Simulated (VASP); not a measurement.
# SnO2 (I4/mmm) in VASP: notebook

The runs below take SnO2 through single point, with HSE06.

Everything below comes from runs of VASP 6.6.1. Logs are shortened: lines on timing, memory, paths and dates and some standing lists are left out, and cuts for length are marked.

### 1 The cell of the first run

Symmetry: I4/mmm, No. 139, tetragonal system. Conventional cell: a = 3.583 Å, b = 3.583 Å, c = 5.219 Å, α = 90.00°, β = 90.00°, γ = 90.00°. Sn (site symmetry 4/mmm) has 8 O at 2.22 Å within 2.9 Å. Within 2.9 Å of O (site symmetry -4m2) lie 4 Sn at 2.22 Å and 6 O at 2.53 to 2.61 Å.

### 2 Single point, HSE06 (uniaxial z strain +3.0%)

POSCAR

```
SnO2
1.0
    0.0000000000      2.5334669716      2.6094709807
    2.5334669716      0.0000000000      2.6094709807
    2.5334669716      2.5334669716      0.0000000000
Sn O
1 2
Direct
    0.0000000000      0.0000000000      0.0000000000
    0.2500000000      0.2500000000      0.2500000000
    0.7500000000      0.7500000000      0.7500000000
```

INCAR.step1

```
SYSTEM = SnO2
  PREC = Accurate
  ENCUT = 520
  EDIFF = 1E-5
  ISMEAR = -1
  SIGMA = 0.02
  LREAL = .False.
  LASPH = .True.
  NELM = 120
  ALGO = Normal
  ISIF = 2
  LWAVE = .True.
  LCHARG = .False.
  NBANDS = 20
  GGA = PE
  GGA_COMPAT = .False.
  KPAR = 4
```

INCAR.step2

```
SYSTEM = SnO2
  PREC = Accurate
  ENCUT = 520
  EDIFF = 1E-6
  ISMEAR = -1
  SIGMA = 0.02
  LREAL = .False.
  LASPH = .True.
  NELM = 120
  ALGO = Normal
  ISIF = 2
  LWAVE = .False.
  LCHARG = .False.
  GGA = PE
  LHFCALC = .True.
  HFSCREEN = 0.2079
  PRECFOCK = Normal
  NBANDS = 20
  ISTART = 1
  GGA_COMPAT = .False.
  KPAR = 4
```

KPOINTS

```
Automatic mesh
0
Gamma
  6 6 6
  0 0 0
```

Potentials or basis: VASP PAW PBE potentials, release 64 (Sn_d, O).

Launch:

```
> cat potpaw_PBE.64/Sn_d/POTCAR potpaw_PBE.64/O/POTCAR > POTCAR
> cp INCAR.step1 INCAR
> mpirun -np 4 vasp_std > vasp.out
> cp INCAR.step2 INCAR
> mpirun -np 4 vasp_std > vasp.out
```

OUTCAR:

```text
SYSTEM = SnO2
   PREC = Accurate
   ENCUT = 520
   EDIFF = 1E-6
   ISMEAR = -1
   LREAL = .False.
   LASPH = .True.
   NELM = 120
   ISIF = 2
   GGA = PE
   LHFCALC = .True.
   HFSCREEN = 0.2079
   PRECFOCK = Normal
   ISTART = 1

 ion  position               nearest neighbor table
   1  0.000  0.000  0.000-   3 2.22   3 2.22   3 2.22   2 2.22   3 2.22   2 2.22   2 2.22   2 2.22

   2  0.250  0.250  0.250-   1 2.22   1 2.22   1 2.22   1 2.22
   3  0.750  0.750  0.750-   1 2.22   1 2.22   1 2.22   1 2.22

  LATTYP: Found a body centered tetragonal cell.
 ALAT       =     3.5828633511
 C/A-ratio  =     1.4566399692

  Lattice vectors:

 A1 = (  -2.5334669716,   0.0000000000,   2.6094709807)
 A2 = (   2.5334669716,   0.0000000000,   2.6094709807)
 A3 = (   0.0000000000,   2.5334669716,  -2.6094709807)

Analysis of symmetry for initial positions (statically):
=====================================================================
 Subroutine PRICEL returns:
 Original cell was already a primitive cell.

 Routine SETGRP: Setting up the symmetry group for a
 body centered tetragonal supercell.

 Subroutine GETGRP returns: Found 16 space group operations
 (whereof 16 operations were pure point group operations)
 out of a pool of 16 trial point group operations.

The static configuration has the point symmetry D_4h.

Analysis of symmetry for dynamics (positions and initial velocities):
=====================================================================
 Subroutine PRICEL returns:
 Original cell was already a primitive cell.

 Routine SETGRP: Setting up the symmetry group for a
 body centered tetragonal supercell.

 Subroutine GETGRP returns: Found 16 space group operations
 (whereof 16 operations were pure point group operations)
 out of a pool of 16 trial point group operations.

The dynamic configuration has the point symmetry D_4h.

 Subroutine INISYM returns: Found 16 space group operations
 (whereof 16 operations are pure point group operations),
 and found     1 'primitive' translations

----------------------------------------------------------------------------------------

                                     Primitive cell

  volume of cell :      33.4975

  direct lattice vectors                    reciprocal lattice vectors
     0.000000000  2.533466972  2.609470981    -0.197358010  0.197358010  0.191609718
     2.533466972  0.000000000  2.609470981     0.197358010 -0.197358010  0.191609718
     2.533466972  2.533466972  0.000000000     0.197358010  0.197358010 -0.191609718

  length of vectors
     3.637003395  3.637003395  3.582863351     0.338547858  0.338547858  0.338547858

  position of ions in fractional coordinates (direct lattice)
     0.000000000  0.000000000  0.000000000
     0.250000000  0.250000000  0.250000000
     0.750000000  0.750000000  0.750000000

  ion indices of the primitive-cell ions
   primitive index   ion index
                 1           1
                 2           2
                 3           3

----------------------------------------------------------------------------------------

 KPOINTS: Automatic mesh

Automatic generation of k-mesh.
 Grid dimensions read from file:
 generate k-points for:    6    6    6

 Generating k-lattice:

  Cartesian coordinates                     Fractional coordinates (reciprocal lattice)
    -0.032893002  0.032893002  0.031934953     0.166666667  0.000000000  0.000000000
     0.032893002 -0.032893002  0.031934953     0.000000000  0.166666667  0.000000000
     0.032893002  0.032893002 -0.031934953    -0.000000000 -0.000000000  0.166666667

  Length of vectors
     0.056424643  0.056424643  0.056424643

  Shift w.r.t. Gamma in fractional coordinates (k-lattice)
     0.000000000  0.000000000  0.000000000

 Subroutine IBZKPT returns following result:
 ===========================================

 Found     30 irreducible k-points:

 Following reciprocal coordinates:
            Coordinates               Weight
  0.000000  0.000000  0.000000      1.000000
  0.166667  0.000000  0.000000      8.000000
  0.333333  0.000000  0.000000      8.000000
  0.500000  0.000000  0.000000      4.000000
  0.166667  0.166667  0.000000      2.000000
  0.333333  0.166667  0.000000      8.000000
[... 16 lines left out ...]
  0.333333  0.000000  0.333333      4.000000
  0.500000  0.000000  0.333333     16.000000
 [... further k-points ...]
   k-points           NKPTS =     30   k-points in BZ     NKDIM =    216   number of bands    NBANDS=     20
   number of dos      NEDOS =    301   number of ions     NIONS =      3
   total plane-waves  NPLWV =  21952
   dimension x,y,z NGX =    28 NGY =   28 NGZ =   28
   dimension x,y,z NGXF=    56 NGYF=   56 NGZF=   56
   ions per type =               1   2
   NGX,Y,Z   is equivalent  to a cutoff of  12.80, 12.80, 12.99 a.u.
   NGXF,Y,Z  is equivalent  to a cutoff of  25.60, 25.60, 25.98 a.u.
 SYSTEM =  SnO2
   PREC   = accura    normal or accurate (medium, high low for compatibility)
   ISTART =      1    job   : 0-new  1-cont  2-samecut
   ICHARG =      0    charge: 1-file 2-atom 10-const
   ISPIN  =      1    spin polarized calculation?
   LNONCOLLINEAR =      F non collinear calculations
   LSORBIT =      F    spin-orbit coupling
   LASPH  =      T    aspherical Exc in radial PAW
   ENCUT  =  520.0 eV  38.22 Ry    6.18 a.u.   6.76  6.76  6.66*2*pi/ulx,y,z
   NELM   =    120;   NELMIN=  2; NELMDL=  0     # of ELM steps
   EDIFF  = 0.1E-05   stopping-criterion for ELM
   LREAL  =      F    real-space projection
   EDIFFG = 0.1E-04   stopping-criterion for IOM
   NSW    =      0    number of steps for IOM
   IBRION =     -1    ionic relax: 0-MD 1-quasi-New 2-CG
   NFREE  =      0    steps in history (QN), initial steepest desc. (CG)
   ISIF   =      2    stress and relaxation
   ISYM   =      3    0-nonsym 1-usesym 2-fastsym
   POTIM  = 0.5000    time-step for ionic-motion
   TEBEG  =    0.0;   TEEND  =   0.0 temperature during run
   PSTRESS=    0.0 pullay stress
   NELECT =      26.0000    total number of electrons
   NUPDOWN=      -1.0000    fix difference up-down
   EMIN   =  10.00;   EMAX   =-10.00  energy-range for DOS
   EFERMI =   0.00;   METHOD = LEGACY
   ISMEAR =    -1;   SIGMA  =   0.02  broadening in eV -4-tet -1-fermi 0-gaus
   EFERMI_NEDOS =   21; number of points for ismear=-14 and -15
   IALGO  =     38    algorithm
   IMIX   =      1    mixing-type and parameters
     AMIX     =   0.40;   BMIX     =  1.00
     AMIX_MAG =   1.60;   BMIX_MAG =  1.00
  volume/ion in A,a.u.               =      11.17        75.35
  Fermi-wavevector in a.u.,A,eV,Ry     =   1.504510  2.843111 30.797455  2.263549
  Thomas-Fermi vector in A             =   2.615480
   LORBIT       =      0    0 simple, 1 ext, 2 COOP (PROOUT), +10 PAW based schemes
   GGA     = PE    functional components
   LHFCALC =     T    Hartree Fock is set to
   PRECFOCK=normal    Normal, Fast or Accurate (Low or Medium for compatibility)
   ENCUT4O =  -1.0   cutoff for four orbital integrals eV
   NKREDX  =     1    reduce k-point grid by
   NKREDY  =     1    reduce k-point grid by
   NKREDZ  =     1    reduce k-point grid by
   AEXX    =    0.2500 exact exchange contribution
   HFSCREEN=    0.2079 screening length (either q_TF or 0.3 A-1)
   HFSCREENC=   0.2079 screening length for correlation (either q_TF or 0.3 A-1)
   ENCUTFOCK=  -1.0 apply spherical cutoff to Coloumb kernel
   IVDW    =     0    specifies the selected vdW correction
   LEPSILON=     F    determine dielectric tensor
   LRPA    =     F    only Hartree local field effects (RPA)
 non-spin polarized calculation
  energy-cutoff  :      520.00
  volume of cell :       33.50
 maximum number of plane-waves:       914
  NGX = 24; NGY = 24; NGZ = 20

 number of electron      25.9999989 magnetization

 Free energy of the ion-electron system (eV)
  ---------------------------------------------------
  ext. energy  EPLUGINS =         0.00000000
  ---------------------------------------------------
  free energy    TOTEN  =       -22.72053301 eV

  energy without entropy =      -22.72053301  energy(sigma->0) =      -22.72053301

 E-fermi :   7.1132     XC(G=0):  -9.6262

 val. band max:        6.6539710995   @ k =  -0.3333   0.1667   0.5000
 cond. band min:       7.8647977114   @ k =   0.0000   0.0000   0.0000
 fundamental gap:      1.2108266119
 Fermi energy:         7.1132068742

 k-point     1 :       0.0000    0.0000    0.0000
  band No.  band energies     occupation
      1     -15.6427      2.00000
      2     -15.6102      2.00000
      3     -15.6102      2.00000
      4     -15.4533      2.00000
      5     -15.4386      2.00000
      6     -14.6283      2.00000
[... 12 lines left out ...]
     19      23.0931      0.00000
     20      23.8613      0.00000

 k-point     2 :       0.1667    0.0000    0.0000
  band No.  band energies     occupation
      1     -15.7397      2.00000
      2     -15.6113      2.00000
      3     -15.5912      2.00000
      4     -15.4547      2.00000
      5     -15.4368      2.00000
      6     -14.3277      2.00000
[... 12 lines left out ...]
     19      23.3821      0.00000
     20      23.9426      0.00000

 k-point     3 :       0.3333    0.0000    0.0000
  band No.  band energies     occupation
      1     -15.9932      2.00000
      2     -15.5840      2.00000
      3     -15.5659      2.00000
      4     -15.4442      2.00000
      5     -15.4221      2.00000
      6     -13.4302      2.00000
[... 12 lines left out ...]
     19      23.9554      0.00000
     20      24.5083      0.00000

 k-point     4 :       0.5000    0.0000    0.0000
  band No.  band energies     occupation
      1     -16.1167      2.00000
      2     -15.5766      2.00000
      3     -15.5613      2.00000
      4     -15.4307      2.00000
      5     -15.4080      2.00000
      6     -12.5021      2.00000
[... 429 lines left out ...]
 k-point    23 :       0.3333    0.0000    0.3333
  band No.  band energies     occupation
      1     -16.0740      2.00000
      2     -15.5123      2.00000
      3     -15.5041      2.00000
      4     -15.5014      2.00000
      5     -15.4078      2.00000
      6     -13.3702      2.00000
[... 12 lines left out ...]
     19      24.7086      0.00000
     20      27.8379      0.00000

 k-point    24 :       0.5000    0.0000    0.3333
  band No.  band energies     occupation
      1     -16.1204      2.00000
      2     -15.5979      2.00000
      3     -15.5075      2.00000
      4     -15.4875      2.00000
      5     -15.4055      2.00000
      6     -12.6835      2.00000
[... 12 lines left out ...]
     19      25.3240      0.00000
     20      26.7303      0.00000

 [... further k-points ...]

------------------------ aborting loop because EDIFF is reached ----------------------------------------

  FORCE on cell =-STRESS in cart. coord.  units (eV):
  Direction    XX          YY          ZZ          XY          YZ          ZX
  --------------------------------------------------------------------------------------
  -------------------------------------------------------------------------------------
  Total       -0.7077523     -0.7077523     -3.6468347      0.0000000      0.0000000      0.0000000
  in kB      -33.8515798    -33.8515798   -174.4269969      0.0000000      0.0000000      0.0000000
  external PRESSURE =     -80.7100522 kB  Pullay stress =       0.0000000 kB

 VOLUME and BASIS-vectors are now :
 -----------------------------------------------------------------------------
  energy-cutoff  :      520.00
  volume of cell :       33.50
      direct lattice vectors                 reciprocal lattice vectors
     0.000000000  2.533466972  2.609470981    -0.197358010  0.197358010  0.191609718
     2.533466972  0.000000000  2.609470981     0.197358010 -0.197358010  0.191609718
     2.533466972  2.533466972  0.000000000     0.197358010  0.197358010 -0.191609718

 POSITION                                       TOTAL-FORCE (eV/Angst)
 -----------------------------------------------------------------------------------
      0.00000      0.00000      0.00000         0.000000     -0.000000     -0.000000
      1.26673      1.26673      1.30474        -0.000000     -0.000000      0.000000
      3.80020      3.80020      3.91421         0.000000      0.000000     -0.000000
 -----------------------------------------------------------------------------------
    total drift:                               -0.000000      0.000000     -0.000000

  FREE ENERGIE OF THE ION-ELECTRON SYSTEM (eV)
  ---------------------------------------------------
  free  energy   TOTEN  =       -22.7205330093 eV

  energy  without entropy=      -22.7205330093  energy(sigma->0) =      -22.72053301
```

Run time: 47 min. Hardware: 4 MPI ranks of Oxide Virtual Turin-like, shared host; peak memory 0.25 GiB.

What came out:

```
Free energy            : -22.7205 eV
Pressure               : -8.1 GPa
Band gap on the k mesh : 1.21 eV (least direct gap 2.56 eV)
```

Caveat: the cell differs from its parent crystal (uniaxial z strain +3.0%); the stress differs along the axes, from -17 to -3 GPa; the structure was generated, so it needn't be the stable form of SnO2; the PAW data sets were made with another functional, which shifts forces and pressure a little; spin-orbit coupling is left out, which moves the levels of the heavy elements. A k mesh can miss the band edges.

### 3 Single point, HSE06 (epitaxial xy strain +1.5%)

POSCAR

```
SnO2
1.0
    0.0000000000      2.5714689762      2.5259808189
    2.5714689762      0.0000000000      2.5259808189
    2.5714689762      2.5714689762      0.0000000000
Sn O
1 2
Direct
    0.0000000000      0.0000000000      0.0000000000
    0.2500000000      0.2500000000      0.2500000000
    0.7500000000      0.7500000000      0.7500000000
```

INCAR.step1

```
ALGO     = Normal         # electronic algorithm
EDIFF    = 1E-5           # SCF threshold, eV
ENCUT    = 520            # plane-wave cutoff, eV
GGA      = PE             # functional
GGA_COMPAT= F            
ISIF     = 2              # what is computed and relaxed
ISMEAR   = -1             # smearing method
KPAR     = 4            
LASPH    = T              # aspherical terms in the spheres
LCHARG   = F              # write CHGCAR
LREAL    = F              # projectors in reciprocal space
LWAVE    = T              # write WAVECAR
NBANDS   = 20             # bands
NELM     = 120            # most SCF steps
PREC     = Accurate       # precision mode
SIGMA    = 0.02           # smearing width, eV
```

INCAR.step2

```
ALGO     = Normal         # electronic algorithm
EDIFF    = 1E-6           # SCF threshold, eV
ENCUT    = 520            # plane-wave cutoff, eV
GGA      = PE             # functional
GGA_COMPAT= F            
HFSCREEN = 0.2079         # screening, 1/A
ISIF     = 2              # what is computed and relaxed
ISMEAR   = -1             # smearing method
ISTART   = 1            
KPAR     = 4            
LASPH    = T              # aspherical terms in the spheres
LCHARG   = F              # write CHGCAR
LHFCALC  = T              # exact exchange
LREAL    = F              # projectors in reciprocal space
LWAVE    = F              # write WAVECAR
NBANDS   = 20             # bands
NELM     = 120            # most SCF steps
PREC     = Accurate       # precision mode
PRECFOCK = Normal       
SIGMA    = 0.02           # smearing width, eV
```

KPOINTS

```
k-points
0
Gamma
  6 6 6
```

Potentials or basis: VASP PAW PBE potentials, release 64 (Sn_d, O).

Launch:

```
> cat potpaw_PBE.64/Sn_d/POTCAR potpaw_PBE.64/O/POTCAR > POTCAR
> cp INCAR.step1 INCAR
> mpirun -np 4 vasp_std > vasp.out
> cp INCAR.step2 INCAR
> mpirun -np 4 vasp_std > vasp.out
```

It took 1.6 h on 4 MPI ranks of Oxide Virtual Turin-like, shared host; peak memory 0.26 GiB.

Results (log left out):

| Quantity | Value |
| --- | --- |
| Free energy | -22.7433 eV |
| Pressure | -7.6 GPa |
| Band gap on the k mesh | 1.31 eV (least direct gap 2.58 eV) |

Stress tensor (GPa, compression positive):
```
-10.41   0.00   0.00
  0.00 -10.41   0.00
  0.00   0.00  -1.89
```

Levels at points of the mesh, in eV from the valence-band top:
```
           k point  band 10  band 11  band 12  band 13  band 14  band 15  band 16  band 17
(0.00, 0.00, 0.00)    -3.13    -1.58    -1.58    -1.28     1.31     8.55     8.67     8.67
(0.50, 0.00, 0.00)    -3.66    -3.55    -2.33    -2.28     6.28     9.56    12.10    12.13
(0.50, 0.50, 0.00)    -5.89    -0.29    -0.29    -0.05     4.44     8.52    11.63    14.18
(0.50, 0.00, 0.50)    -5.78    -0.34    -0.23    -0.12     4.73     8.70    11.53    14.02
```

Caveat: the cell differs from its parent crystal (epitaxial xy strain +1.5%); the stress differs along the axes, from -10 to -2 GPa; the structure was generated, so it needn't be the stable form of SnO2; the PAW data sets were made with another functional, which shifts forces and pressure a little; spin-orbit coupling is left out, which moves the levels of the heavy elements. A k mesh can miss the band edges.
